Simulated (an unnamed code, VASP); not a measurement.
## Two plane-wave programs on Al4N5

INCAR

```
SYSTEM = Al4N5
ALGO = Normal
DIPOL = 0.5 0.5 0.289
EDIFF = 1E-6
ENCUT = 520
GGA = PE
IDIPOL = 3
ISIF = 2
ISMEAR = 0
IVDW = 12
LASPH = .TRUE.
LCHARG = .FALSE.
LDIPOL = .TRUE.
LREAL = Auto
LWAVE = .FALSE.
NBANDS = 52
NELM = 60
PREC = Accurate
SIGMA = 0.05
```

The input KPOINTS:

```
k-points
0
G
  5 6 1
  0 0 0
```

Contents of POSCAR:

```
Al4N5
1.0
    6.2178777932      0.0000000000      0.0000000000
    0.0000000000      4.9778062151      0.0000000000
    0.0000000000      0.0000000000     22.0612415661
Al N
8 10
Direct
    0.0000000000      0.9984444684      0.1813134582
    0.5000000000      0.9984444684      0.1813134582
    0.2500000000      0.4984444684      0.2219944576
    0.7500000000      0.4984444684      0.2219944576
    0.2500000000      0.9927115344      0.3083994001
    0.7500000000      0.9927115344      0.3083994001
    0.0000000000      0.4640676885      0.3340308200
    0.5000000000      0.4640676885      0.3340308200
    0.0000000000      0.6165555316      0.1813134582
    0.5000000000      0.6165555316      0.1813134582
    0.2500000000      0.1165555316      0.2219944576
    0.7500000000      0.1165555316      0.2219944576
    0.2500000000      0.6144481599      0.3071137031
    0.7500000000      0.6144481599      0.3071137031
    0.0000000000      0.1109285761      0.3427387141
    0.5000000000      0.1109285761      0.3427387141
    0.1250000000      0.1109285761      0.4741909713
    0.1250000000      0.1109285761      0.5240521723
```

Input for the unnamed code:

```yaml
crystal:
  lattice:
    - [6.2178777932, 0.0, 0.0]
    - [0.0, 4.9778062151, 0.0]
    - [0.0, 0.0, 22.0612415661]
  atoms:
    - { symbol: Al, position: [0.0, 0.9984444684, 0.1813134582] }
    - { symbol: Al, position: [0.5, 0.9984444684, 0.1813134582] }
    - { symbol: "N", position: [0.0, 0.6165555316, 0.1813134582] }
    - { symbol: "N", position: [0.5, 0.6165555316, 0.1813134582] }
    - { symbol: Al, position: [0.25, 0.4984444684, 0.2219944576] }
    - { symbol: Al, position: [0.75, 0.4984444684, 0.2219944576] }
    - { symbol: "N", position: [0.25, 0.1165555316, 0.2219944576] }
    - { symbol: "N", position: [0.75, 0.1165555316, 0.2219944576] }
    - { symbol: Al, position: [0.25, 0.9927115344, 0.3083994001] }
    - { symbol: Al, position: [0.75, 0.9927115344, 0.3083994001] }
    - { symbol: "N", position: [0.25, 0.6144481599, 0.3071137031] }
    - { symbol: "N", position: [0.75, 0.6144481599, 0.3071137031] }
    - { symbol: Al, position: [0.0, 0.4640676885, 0.33403082] }
    - { symbol: Al, position: [0.5, 0.4640676885, 0.33403082] }
    - { symbol: "N", position: [0.0, 0.1109285761, 0.3427387141] }
    - { symbol: "N", position: [0.5, 0.1109285761, 0.3427387141] }
    - { symbol: "N", position: [0.125, 0.1109285761, 0.4741909713] }
    - { symbol: "N", position: [0.125, 0.1109285761, 0.5240521723] }
basis:
  ecutwfc: 420
kpoints:
  mp_grid: { grid: [5, 6, 1] }
hamiltonian:
  xc: pbe
  pseudopotentials: { kind: paw, paw: { folder: soft_1 } }
  dispersion: d3bj
scf:
  occupations: { method: gaussian, width: 0.05 }
output:
  forces: true
  eigenvalues: true
efield:
  axis: 3
  dipole_correction: true
  ramp_width: 0.04
```

Alike in both runs: task single point; functional PBE; dispersion D3(BJ); k mesh 5 × 6 × 1; occupations gaussian, width 0.05 eV; no spin polarisation.

```csv
,VASP,unnamed code
version,VASP 6.6.1,unnamed code
potentials or method,"VASP PAW PBE potentials, release 64 (Al, N)","scalar-relativistic, plane waves, PAW"
plane-wave cutoff (eV),520,420
valence electrons in the cell,74,74
```

```csv
,VASP,unnamed code,unnamed code less VASP
gap on the k mesh at the Fermi level (eV),1.44,1.45,+0.008
least direct gap on the mesh (eV),1.45,1.46,+0.005
rms of the force components (eV/Å),0.820,0.712,-0.1076
```

Noted on VASP's run: the standard files for N, O and F lose accuracy on very short bonds.

Run times:

- unnamed code: 181 s of wall time on 1 thread of an Arm Neoverse N1, started by `dft run input.yaml --threads 1 --pin off --max-ram 3072MiB --backend cpu --events-out ev --progress --plain --runs-dir out`.

Each time is that of a single run on a host shared with other jobs, which can slow it. A run may also have computed things that aren't shown. The unnamed code was a development build.
